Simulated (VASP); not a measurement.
Write the native input for VASP 6.6.1 that does the following.

| Quantity | Value |
| --- | --- |
| Task | single point |
| Functional | PBE |
| Potentials or basis | VASP PAW PBE potentials, release 64 (B, C) |
| Cutoff | 520 eV |
| k mesh | 6 × 6 × 4 |
| Occupations | gaussian, width 0.1 eV |
| Spin | no spin polarisation |
| Dipole correction | no |
| Further INCAR settings | ALGO = Normal; EDIFF = 1e-06; NBANDS = 16 |

The structure of B3C2 lies in POSCAR:

```
B3C2
1.0
    2.6901653701      0.0000000000      0.0000000000
   -1.3450826850      2.3297515509      0.0000000000
    0.0000000000      0.0000000000      6.9695279057
B C
3 2
Direct
    0.0000000000      0.0000000000      0.0000000000
    0.3333333333      0.6666666667      0.7791565673
    0.6666666667      0.3333333333      0.2208434327
    0.3333333333      0.6666666667      0.2136145698
    0.6666666667      0.3333333333      0.7863854302
```

These files were run (other wordings do the same):

INCAR

```
SYSTEM = B3C2
ALGO = Normal ; EDIFF = 1E-6
ENCUT = 520 ; GGA = PE
ISIF = 2 ; ISMEAR = 0
LASPH = .True. ; LCHARG = .False.
LREAL = .False. ; LWAVE = .False.
NBANDS = 16 ; NELM = 60
PREC = Accurate ; SIGMA = 0.1
```

KPOINTS

```
k-points
0
Gamma
  6 6 4
  0 0 0
```

Potentials or basis: VASP PAW PBE potentials, release 64 (B, C).

The run is started by

```console
$ cat potpaw_PBE.64/B/POTCAR potpaw_PBE.64/C/POTCAR > POTCAR
$ mpirun -np 1 vasp_std > vasp.out
```

Results of the run:

The pressure is 0.1 GPa. The band gap on the k mesh is zero (an odd number of electrons rules out a gap without spin polarisation).

Caveat: the k points lie up to 0.45 Å⁻¹ apart, too coarse for converged energies and pressures of a metal; this functional lacks dispersion, which binds layers or chains, so the pressure and a relaxed spacing across them are unreliable; an odd number of electrons without spin polarisation forces a metal; a magnetic or distorted state may lie lower.

It used 16 s of CPU time on 1 thread of Intel(R) Xeon(R) Processor (Emerald Rapids), with other jobs on the host.
